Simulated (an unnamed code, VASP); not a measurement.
One calculation of Zn, two programs

```
Zn
1.0
     2.58485    0.00000    0.00000
    -1.29243    2.23855    0.00000
     0.00000    0.00000    5.09510
Zn
2
Cartesian
  0.0000 1.4924 1.2738
  1.2924 0.7462 3.8213
```

Change from the starting cell: strain -0.030 along x and y, +0.030 along z, atoms carried along.

Alike in both runs: task single point; functional PBE; k mesh 24 × 24 × 10; occupations gaussian, width 0.15 eV; no spin polarisation.

|  | VASP | unnamed code |
| --- | --- | --- |
| version | VASP 6.6.1 | unnamed code |
| potentials or method | VASP PAW PBE potentials, release 64 (Zn) | scalar-relativistic, plane waves, PAW |
| plane-wave cutoff (eV) | 520 | 420 |
| valence electrons in the cell | 24 | 24 |

The unnamed code gave:

- gap on the k mesh at the Fermi level (eV): none
- pressure (GPa): 3.9
- traceless stress, the component that is largest in VASP (GPa): -2.81

Q: What did VASP give for the same quantities?

A: gap on the k mesh at the Fermi level (eV): none; pressure (GPa): 4.9; traceless stress, the component that is largest in VASP (GPa): -3.03.

A gap of «none» marks a metal or a gap that the smearing closes.

How long it took:

- unnamed code: 9.2 s of wall time on 1 thread of an Arm Neoverse V1, started by `dft run input.yaml --threads 1 --pin off --max-ram 2560MiB --backend cpu --events-out ev --progress --plain --runs-dir out`.

Each run was timed once on a host shared with other jobs, which can slow it. A run may also have computed things that aren't shown. The unnamed code was a development build. These times show the scale of the cost.
